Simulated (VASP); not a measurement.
# SrScTe2 (P1) in VASP: relaxation of cell and atoms with PBEsol

Aim: the relaxation of cell and atoms of SrScTe2 with PBEsol.

Everything below comes from runs of VASP 6.6.1. Logs are shortened: lines on timing, memory, paths and dates and some standing lists are left out, and cuts for length are marked.

### Step 1. The cell of the first run

The typed cell holds 4 atoms: a = 4.354 Å, b = 4.293 Å, c = 8.152 Å, α = 73.90°, β = 107.03°, γ = 119.24°.

### Step 2. Relaxation of cell and atoms, PBEsol, target pressure 20 GPa, at which the enthalpy is minimised

Input file INCAR:

```
SYSTEM = SrScTe2
PREC     = Accurate       ! precision mode
ENCUT    = 600            ! plane-wave cutoff, eV
EDIFF    = 1E-6           ! SCF threshold, eV
ISMEAR   = -1             ! smearing method
SIGMA    = 0.05           ! smearing width, eV
LREAL    = .False.        ! projectors in reciprocal space
LASPH    = .True.         ! aspherical terms in the spheres
NELM     = 100            ! most SCF steps
ALGO     = Normal         ! electronic algorithm
ISIF     = 3              ! what is computed and relaxed
LWAVE    = .False.        ! write WAVECAR
LCHARG   = .False.        ! write CHGCAR
GGA      = PS             ! functional
IBRION   = 2              ! ionic algorithm
NSW      = 80             ! ionic steps
EDIFFG   = -0.01          ! ionic threshold
PSTRESS  = 200.0
```

Input file KPOINTS:

```
Automatic mesh
0
Gamma
  5 5 3
  0 0 0
```

Input file POSCAR:

```
SrScTe2
1.0
    4.3536836500      0.0466390600     -0.0668918900
   -2.1364517200      3.7232286300      0.0340764200
   -2.2823957500      1.2268256600      7.7293234800
Sr Sc Te
1 1 2
Direct
    0.9758500000      0.0039400000      0.9983950000
    0.4815450000      0.5131960000      0.5169410000
    0.2254320000      0.6761740000      0.7055610000
    0.7046810000      0.1872720000      0.2863660000
```

Potentials or basis: VASP PAW PBE potentials, release 64 (Sr_sv, Sc_sv, Te).

Command:

```sh
$ cat potpaw_PBE.64/Sr_sv/POTCAR potpaw_PBE.64/Sc_sv/POTCAR potpaw_PBE.64/Te/POTCAR > POTCAR
$ mpirun -np 1 vasp_std > vasp.out
```

OUTCAR:

```text
SYSTEM = SrScTe2
   PREC = Accurate
   ENCUT = 600
   EDIFF = 1E-6
   ISMEAR = -1
   LREAL = .False.
   LASPH = .True.
   NELM = 100
   ISIF = 3
   GGA = PS
   IBRION = 2
   NSW = 80
   EDIFFG = -0.01
   PSTRESS = 200.0

 ion  position               nearest neighbor table
   1  0.976  0.004  0.998-   3 3.14   4 3.23   4 3.33   3 3.34   4 3.49   3 3.71
   2  0.482  0.513  0.517-   3 2.54   4 2.86   3 2.97   4 3.17   4 3.21   3 3.25
   3  0.225  0.676  0.706-   2 2.54   2 2.97   1 3.14   2 3.25   1 3.34   1 3.71
   4  0.705  0.187  0.286-   2 2.86   2 3.17   2 3.21   1 3.23   1 3.33   1 3.49

  LATTYP: Found a triclinic cell.
 ALAT       =     4.2927868088
 B/A-ratio  =     1.0188445117
 C/A-ratio  =     2.1081325149
 COS(alpha) =     0.0039433077
 COS(beta)  =     0.4594932203
 COS(gamma) =     0.4952229388

  Lattice vectors:

 A1 = (  -2.1364517200,   3.7232286300,   0.0340764200)
 A2 = (   2.2172319300,   3.7698676900,  -0.0328154700)
 A3 = (  -4.2077396200,   2.4497639100,  -7.6283551700)

Analysis of symmetry for initial positions (statically):
=====================================================================
 Subroutine PRICEL returns:
 Original cell was already a primitive cell.

 Routine SETGRP: Setting up the symmetry group for a
 triclinic supercell.

 Subroutine GETGRP returns: Found  1 space group operations
 (whereof  1 operations were pure point group operations)
 out of a pool of  2 trial point group operations.

The static configuration has the point symmetry C_1 .

Analysis of symmetry for dynamics (positions and initial velocities):
=====================================================================
 Subroutine PRICEL returns:
 Original cell was already a primitive cell.

 Routine SETGRP: Setting up the symmetry group for a
 triclinic supercell.

 Subroutine GETGRP returns: Found  1 space group operations
 (whereof  1 operations were pure point group operations)
 out of a pool of  2 trial point group operations.

The dynamic configuration has the point symmetry C_1 .

 Subroutine INISYM returns: Found  1 space group operations
 (whereof  1 operations are pure point group operations),
 and found     1 'primitive' translations

----------------------------------------------------------------------------------------

                                     Primitive cell

  volume of cell :     125.4819

  direct lattice vectors                    reciprocal lattice vectors
     4.353683650  0.046639060 -0.066891890     0.229007007  0.130979460  0.046834067
    -2.136451720  3.723228630  0.034076420    -0.003526828  0.266957684 -0.043413910
    -2.282395750  1.226825660  7.729323480     0.001997444 -0.000043406  0.129974145

  length of vectors
     4.354447273  4.292786809  8.152108501     0.267942639  0.270487728  0.129989500

  position of ions in fractional coordinates (direct lattice)
     0.975850000  0.003940000  0.998395000
     0.481545000  0.513196000  0.516941000
     0.225432000  0.676174000  0.705561000
     0.704681000  0.187272000  0.286366000

  ion indices of the primitive-cell ions
   primitive index   ion index
                 1           1
                 2           2
                 3           3
                 4           4

----------------------------------------------------------------------------------------

 KPOINTS: Automatic mesh

Automatic generation of k-mesh.
 Grid dimensions read from file:
 generate k-points for:    5    5    3

 Generating k-lattice:

  Cartesian coordinates                     Fractional coordinates (reciprocal lattice)
     0.045801401  0.026195892  0.009366813     0.200000000  0.000000000 -0.000000000
    -0.000705366  0.053391537 -0.008682782     0.000000000  0.200000000  0.000000000
     0.000665815 -0.000014469  0.043324715    -0.000000000  0.000000000  0.333333333

  Length of vectors
     0.053588528  0.054097546  0.043329833

  Shift w.r.t. Gamma in fractional coordinates (k-lattice)
     0.000000000  0.000000000  0.000000000

 Subroutine IBZKPT returns following result:
 ===========================================

 Found     38 irreducible k-points:

 Following reciprocal coordinates:
            Coordinates               Weight
  0.000000  0.000000  0.000000      1.000000
  0.200000  0.000000  0.000000      2.000000
  0.400000  0.000000  0.000000      2.000000
 -0.000000  0.200000  0.000000      2.000000
  0.200000  0.200000 -0.000000      2.000000
  0.400000  0.200000 -0.000000      2.000000
[... 16 lines left out ...]
 -0.200000  0.200000  0.333333      2.000000
 -0.000000  0.400000  0.333333      2.000000
 [... further k-points ...]
   k-points           NKPTS =     38   k-points in BZ     NKDIM =     38   number of bands    NBANDS=     20
   number of dos      NEDOS =    301   number of ions     NIONS =      4
   total plane-waves  NPLWV =  90720
   dimension x,y,z NGX =    36 NGY =   36 NGZ =   70
   dimension x,y,z NGXF=    72 NGYF=   72 NGZF=  140
   ions per type =               1   1   2
   NGX,Y,Z   is equivalent  to a cutoff of  13.74, 13.94, 14.28 a.u.
   NGXF,Y,Z  is equivalent  to a cutoff of  27.49, 27.88, 28.55 a.u.
 SYSTEM =  SrScTe2
   PREC   = accura    normal or accurate (medium, high low for compatibility)
   ISTART =      0    job   : 0-new  1-cont  2-samecut
   ICHARG =      2    charge: 1-file 2-atom 10-const
   ISPIN  =      1    spin polarized calculation?
   LNONCOLLINEAR =      F non collinear calculations
   LSORBIT =      F    spin-orbit coupling
   LASPH  =      T    aspherical Exc in radial PAW
   ENCUT  =  600.0 eV  44.10 Ry    6.64 a.u.   8.70  8.57 16.28*2*pi/ulx,y,z
   NELM   =    100;   NELMIN=  2; NELMDL= -5     # of ELM steps
   EDIFF  = 0.1E-05   stopping-criterion for ELM
   LREAL  =      F    real-space projection
   EDIFFG = -.1E-01   stopping-criterion for IOM
   NSW    =     80    number of steps for IOM
   IBRION =      2    ionic relax: 0-MD 1-quasi-New 2-CG
   NFREE  =      1    steps in history (QN), initial steepest desc. (CG)
   ISIF   =      3    stress and relaxation
   ISYM   =      2    0-nonsym 1-usesym 2-fastsym
   POTIM  = 0.5000    time-step for ionic-motion
   TEBEG  =    0.0;   TEEND  =   0.0 temperature during run
   PSTRESS=  200.0 pullay stress
   NELECT =      33.0000    total number of electrons
   NUPDOWN=      -1.0000    fix difference up-down
   EMIN   =  10.00;   EMAX   =-10.00  energy-range for DOS
   EFERMI =   0.00;   METHOD = LEGACY
   ISMEAR =    -1;   SIGMA  =   0.05  broadening in eV -4-tet -1-fermi 0-gaus
   EFERMI_NEDOS =   21; number of points for ismear=-14 and -15
   IALGO  =     38    algorithm
   IMIX   =      4    mixing-type and parameters
     AMIX     =   0.40;   BMIX     =  1.00
     AMIX_MAG =   1.60;   BMIX_MAG =  1.00
  volume/ion in A,a.u.               =      31.37       211.70
  Fermi-wavevector in a.u.,A,eV,Ry     =   1.048864  1.982065 14.967979  1.100115
  Thomas-Fermi vector in A             =   2.183803
   LORBIT       =      0    0 simple, 1 ext, 2 COOP (PROOUT), +10 PAW based schemes
   GGA     = PS    functional components
   LHFCALC =     F    Hartree Fock is set to
   AEXX    =    0.0000 exact exchange contribution
   IVDW    =     0    specifies the selected vdW correction
   LEPSILON=     F    determine dielectric tensor
   LRPA    =     F    only Hartree local field effects (RPA)
 conjugate gradient relaxation of ions
 non-spin polarized calculation
  energy-cutoff  :      600.00
  volume of cell :      125.48
 maximum number of plane-waves:      4206
   NGX = 17   NGY = 17   NGZ = 33

--------------------------------------- Ionic step        1  -------------------------------------------

 number of electron      33.0000002 magnetization

 Free energy of the ion-electron system (eV)
  ---------------------------------------------------
  ext. energy  EPLUGINS =         0.00000000
  ---------------------------------------------------
  free energy    TOTEN  =       -20.28988717 eV

  energy without entropy =      -20.26321914  energy(sigma->0) =      -20.27655316

 E-fermi :   5.6518     XC(G=0):  -9.2722

 val. band max:        5.6494459823   @ k =   0.0000   0.0000   0.0000
 cond. band min:       5.6636554789   @ k =   0.4000  -0.2000   0.3333
 fundamental gap:      0.0142094966
 Fermi energy:         5.6518470754

 k-point     1 :       0.0000    0.0000    0.0000
  band No.  band energies     occupation
      1     -44.8189      2.00000
      2     -30.8564      2.00000
      3     -23.6269      2.00000
      4     -23.5459      2.00000
      5     -23.5302      2.00000
      6     -12.9639      2.00000
[... 1215 lines left out ...]
  FREE ENERGIE OF THE ION-ELECTRON SYSTEM (eV)
  ---------------------------------------------------
  free  energy   TOTEN  =       -19.2653453767 eV

  energy  without entropy=      -19.2502113471  energy(sigma->0) =      -19.25777836

  enthalpy is  TOTEN    =        -7.2989065466 eV   P V=       11.9664388301

[... ionic steps 4 to 22 ...]

--------------------------------------- Ionic step       23  -------------------------------------------

 number of electron      33.0000001 magnetization

------------------------ aborting loop because EDIFF is reached ----------------------------------------

  FORCE on cell =-STRESS in cart. coord.  units (eV):
  Direction    XX          YY          ZZ          XY          YZ          ZX
  --------------------------------------------------------------------------------------
  -------------------------------------------------------------------------------------
  Total       11.5556407     11.5534262     11.5583941     -0.0020288      0.0044842     -0.0015885
  in kB      199.8869293    199.8486234    199.9345564     -0.0350942      0.0775663     -0.0274778
  external PRESSURE =      -0.1099636 kB  Pullay stress =     200.0000000 kB
[... 65 lines left out ...]
  enthalpy is  TOTEN    =        -8.2973107522 eV   P V=       11.5615940608

--------------------------------------- Ionic step       25  -------------------------------------------

 number of electron      33.0000001 magnetization

 Free energy of the ion-electron system (eV)
  ---------------------------------------------------
  ext. energy  EPLUGINS =         0.00000000
  ---------------------------------------------------
  free energy    TOTEN  =       -19.85898125 eV

  energy without entropy =      -19.84912267  energy(sigma->0) =      -19.85405196

 E-fermi :   8.1725     XC(G=0): -10.6460

 val. band max:        8.1088076288   @ k =   0.0000   0.0000   0.0000
 cond. band min:       8.2259644828   @ k =   0.2000  -0.4000   0.3333
 fundamental gap:      0.1171568540
 Fermi energy:         8.1725022564

 k-point     1 :       0.0000    0.0000    0.0000
  band No.  band energies     occupation
      1     -41.5866      2.00000
      2     -27.2572      2.00000
      3     -20.4068      2.00000
      4     -20.4028      2.00000
      5     -20.3717      2.00000
      6      -9.8688      2.00000
[... 574 lines left out ...]
  FREE ENERGIE OF THE ION-ELECTRON SYSTEM (eV)
  ---------------------------------------------------
  free  energy   TOTEN  =       -19.8589812508 eV

  energy  without entropy=      -19.8491226663  energy(sigma->0) =      -19.85405196

  enthalpy is  TOTEN    =        -8.2973192779 eV   P V=       11.5616619729

 reached required accuracy - stopping structural energy minimisation
```

It took 15 min on 1 thread of Intel Xeon 6975P-C (Granite Rapids), shared host; peak memory 0.43 GiB.

Results:

- Free energy: -19.8590 eV
- Relaxed volume: 23.15 Å³/atom
- Relaxed cell: a = 3.937 Å, b = 3.936 Å, c = 7.271 Å, α = 74.32°, β = 105.69°, γ = 120.08°
- Space group after relaxing (to 0.05 Å): R-3m (No. 166)
- Energy change on relaxing (the enthalpy is what falls): +107.7 meV/atom
- Ionic steps: 25
- Pressure after relaxing: 20.0 GPa

Forces on the atoms (eV/Å):
```
Sr  -0.001  0.001  0.000
Sc   0.001 -0.001  0.000
Te  -0.002  0.001 -0.002
Te   0.002 -0.001  0.001
```

Step by step:
| step | energy change (eV) | largest force (eV/Å) | pressure (GPa) | volume (Å³) |
| --- | --- | --- | --- | --- |
| 1 | 0.0000 | 3.0492 | 0.14 | 125.48 |
| 2 | 9.3957 | 4.2480 | 96.66 | 67.18 |
| 3 | 1.0245 | 3.8751 | 19.74 | 95.86 |
| 4 | 1.2604 | 3.8912 | 22.38 | 93.75 |
| 5 | 1.3664 | 3.8969 | 23.54 | 92.89 |
| 6 | 0.9346 | 0.6691 | 24.44 | 89.96 |
| 7 | 0.9349 | 0.6694 | 24.43 | 89.95 |
| 8 | 0.0467 | 0.5864 | 14.80 | 96.95 |
| 9 | 0.3789 | 0.5637 | 18.94 | 93.46 |
| 10 | 0.4717 | 0.2629 | 20.17 | 92.48 |
| 11 | 0.5253 | 0.2667 | 20.80 | 92.03 |
| 12 | 0.4347 | 0.2146 | 19.92 | 92.63 |
| 13 | 0.4361 | 0.2111 | 19.94 | 92.62 |
| 14 | 0.4338 | 0.0934 | 19.98 | 92.61 |
| 15 | 0.4340 | 0.0927 | 19.99 | 92.61 |
| 16 | 0.4345 | 0.0502 | 20.03 | 92.60 |
| 17 | 0.4352 | 0.0373 | 20.05 | 92.59 |
| 18 | 0.4233 | 0.0382 | 19.94 | 92.68 |
| 19 | 0.4257 | 0.0313 | 19.96 | 92.66 |
| 20 | 0.4339 | 0.0127 | 20.04 | 92.60 |
| 21 | 0.4367 | 0.0113 | 20.07 | 92.57 |
| 22 | 0.4252 | 0.0197 | 19.97 | 92.66 |
| 23 | 0.4304 | 0.0124 | 19.99 | 92.62 |
| 24 | 0.4310 | 0.0119 | 20.00 | 92.62 |
| 25 | 0.4309 | 0.0030 | 20.01 | 92.62 |

Final structure:
```
CELL_PARAMETERS angstrom
3.93702 -0.00088 0.00165
-1.97177 3.40619 -0.00075
-1.96921 1.13188 6.90669
ATOMIC_POSITIONS crystal
Sr 0.97190 0.97010 0.00182
Sc 0.47185 0.47019 0.50181
Te 0.21302 0.72902 0.72482
Te 0.73074 0.21126 0.27881
```

Caveat: the cell is relaxed towards a set pressure, so the enthalpy falls and the energy may rise; the volume moved by over 15 % at a fixed basis, so the end points are rough; the PAW data sets were made with another functional, which shifts forces and pressure a little; spin-orbit coupling is left out, which moves the levels of the heavy elements.
